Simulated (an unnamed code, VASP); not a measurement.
# Ni3O in VASP and in the unnamed code

```
Ni O
1.0
     4.41352    0.00000    0.00000
     0.00000    4.41352    0.00000
     0.00000    0.00000    4.41352
Ni O
6 2
Direct
  0.00000 0.50000 0.25000
  0.00000 0.50000 0.75000
  0.25000 0.00000 0.50000
  0.75000 0.00000 0.50000
  0.50000 0.75000 0.00000
  0.50000 0.25000 0.00000
  0.00000 0.00000 0.00000
  0.50000 0.50000 0.50000
```

Alike in both runs: functional PBE; k mesh 4 × 4 × 4; occupations gaussian, width 0.1 eV; collinear spin.

The unnamed code relaxed the structure, and its values are those at the end. VASP's run is a single point on that final structure, the one shown.

```csv
,VASP,unnamed code
version,VASP 6.6.1,unnamed code
potentials or method,"VASP PAW PBE potentials, release 64 (Ni, O)","scalar-relativistic, plane waves, PAW"
plane-wave cutoff (eV),600,420
valence electrons in the cell,72,120
```

|  | VASP | unnamed code | unnamed code less VASP |
| --- | --- | --- | --- |
| gap on the k mesh at the Fermi level (eV) | none | none | - |
| pressure (GPa) | -0.2 | 0.1 | +0.30 |
| net moment per atom (μB) | 0.74 | 0.74 | +0.004 |
| size of the moment on the site where the two differ most (μB) | 0.90 | 0.94 | +0.033 |

Site moments also hang on the region over which each program counts them. A gap of «none» marks a metal or a gap that the smearing closes. VASP's potentials hold 72 valence electrons a cell and the unnamed code's 120, so a difference there can come from the potentials and not from the codes.

Time and hardware:

- unnamed code: 103 s of wall time on 1 thread of an Intel Xeon Platinum 8259CL (Skylake/Cascade Lake), started by `dft run input.yaml --threads 1 --pin off --max-ram 2560MiB --backend cpu --events-out ev --progress --plain --runs-dir out`.

Each time is that of a single run on a host shared with other jobs, which can slow it. The unnamed code's time covers its whole relaxation, of 7 steps. The unnamed code was a development build. These times show the scale of the cost.
